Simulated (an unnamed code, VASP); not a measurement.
**Mg16O15 in VASP and in the unnamed code**

```
Mg O
1.0
    -4.25438    4.25438    4.25438
     4.25438   -4.25438    4.25438
     4.25438    4.25438   -4.25438
Mg O
16 15
Direct
  0.00022 0.99629 0.99629
  0.00029 0.25026 0.75020
  0.00027 0.50419 0.50410
  0.00027 0.75025 0.25017
  0.25033 0.00023 0.75020
  0.25430 0.25029 0.50422
  0.25445 0.50439 0.25026
  0.25039 0.75031 0.00020
  0.50037 0.00031 0.50025
  0.50032 0.25032 0.25024
  0.50035 0.50022 0.00021
  0.50032 0.75022 0.75017
  0.74646 0.99632 0.25013
  0.74643 0.25025 0.99630
  0.75040 0.50028 0.75024
  0.75039 0.75036 0.50022
  0.00043 0.00059 0.49996
  0.49969 0.49995 0.49990
  0.00036 0.49996 0.00052
  0.00026 0.75028 0.75020
  0.24996 0.00053 0.25019
  0.24997 0.25027 0.00049
  0.24989 0.49986 0.74950
  0.24993 0.74954 0.49980
  0.50075 0.00047 0.00037
  0.50036 0.25023 0.75025
  0.50041 0.75033 0.25022
  0.75060 0.00054 0.75077
  0.75063 0.25025 0.49991
  0.75066 0.49999 0.25024
  0.75057 0.75076 0.00047
```

Alike in both runs: functional PBE; k mesh 1 × 1 × 1; occupations fermi-dirac, width 0.01 eV; no spin polarisation.

The unnamed code relaxed the structure, and its values are those at the end. VASP's run is a single point on that final structure, the one shown.

|  | VASP | unnamed code |
| --- | --- | --- |
| version | VASP 6.6.1 | unnamed code |
| potentials or method | VASP PAW PBE potentials, release 64 (Mg, O), cutoff 520 eV | plane-wave PAW DFT |
| valence electrons in the cell | 122 | 250 |

|  | VASP | unnamed code | unnamed code less VASP |
| --- | --- | --- | --- |
| rms of the force components (eV/Å) | 0.005 | 0.003 | -0.0020 |

With one functional, cell and mesh, what is left measures potentials, basis and numerics. VASP's potentials hold 122 valence electrons a cell and the unnamed code's 250, so a difference there can come from the potentials and not from the codes.

Cost of the runs:

|  | VASP | unnamed code |
| --- | --- | --- |
| wall time | not given | 8.7 s |
| run on | 1 core | 2 threads |
| processor | Intel Xeon 6975P-C | AMD EPYC 7R13 (Zen 3) |
| GPUs | none | 1 NVIDIA H100 GPU |
| launch command | `mpirun -np 1 vasp_gam > vasp.out` | not recorded |

Each run was timed once on a shared host, so it is rough. The unnamed code's time covers its whole relaxation, of 4 steps. The unnamed code was a development build.
